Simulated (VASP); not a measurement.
The system is MgTl2.

```
Mg Tl
1.0
     0.00000    4.26354    4.26354
     4.26354    0.00000    4.26354
     4.26354    4.26354    0.00000
Mg Tl
2 4
Direct
  0.00000 0.00000 0.00000
  0.25000 0.25000 0.25000
  0.62500 0.62500 0.62500
  0.12500 0.62500 0.62500
  0.62500 0.62500 0.12500
  0.62500 0.12500 0.62500
```

| Property | Result |
| --- | --- |
| Program | VASP 6.6.1 |
| Task | relaxation of cell and atoms |
| Functional | PBE |
| Potentials or basis | VASP PAW PBE potentials, release 64 (Mg_sv, Tl_d) |
| Cutoff | 840 eV |
| k mesh | 4 × 4 × 4 |
| Occupations | gaussian, width 0.1 eV |
| Spin | no spin polarisation |

At the start: pressure 7.5 GPa; volume 25.83 Å³/atom.

Where does the relaxation end?

Over 3 steps the energy falls by 97.6 meV/atom and the volume is 30.96 Å³/atom (+19.8 %); space group Fd-3m (No. 227, to 0.1 Å) before and after.

The path:
| step | energy change (eV) | largest force (eV/Å) | pressure (GPa) | volume (Å³) |
| --- | --- | --- | --- | --- |
| 1 | 0.0000 | 0.0000 | 7.47 | 155.00 |
| 2 | -0.5844 | 0.0000 | 0.26 | 183.62 |
| 3 | -0.5858 | 0.0000 | -0.03 | 185.73 |

Final structure:
```
CELL_PARAMETERS angstrom
0.00000 4.52847 4.52847
4.52847 0.00000 4.52847
4.52847 4.52847 0.00000
ATOMIC_POSITIONS crystal
Mg 0.00000 0.00000 0.00000
Mg 0.25000 0.25000 0.25000
Tl 0.62500 0.62500 0.62500
Tl 0.12500 0.62500 0.62500
Tl 0.62500 0.62500 0.12500
Tl 0.62500 0.12500 0.62500
```

Caveat: the volume moved by over 15 % at a fixed basis, so the end points are rough.

Timing: the PBE cell relaxation behind this (6 atoms in its input) took 5.7 min of wall time on one MPI rank of Intel Xeon Platinum 8259CL (Skylake/Cascade Lake). Launch command: `mpirun -np 1 vasp_std > vasp.out`. The host was shared with other jobs, which can slow a run.
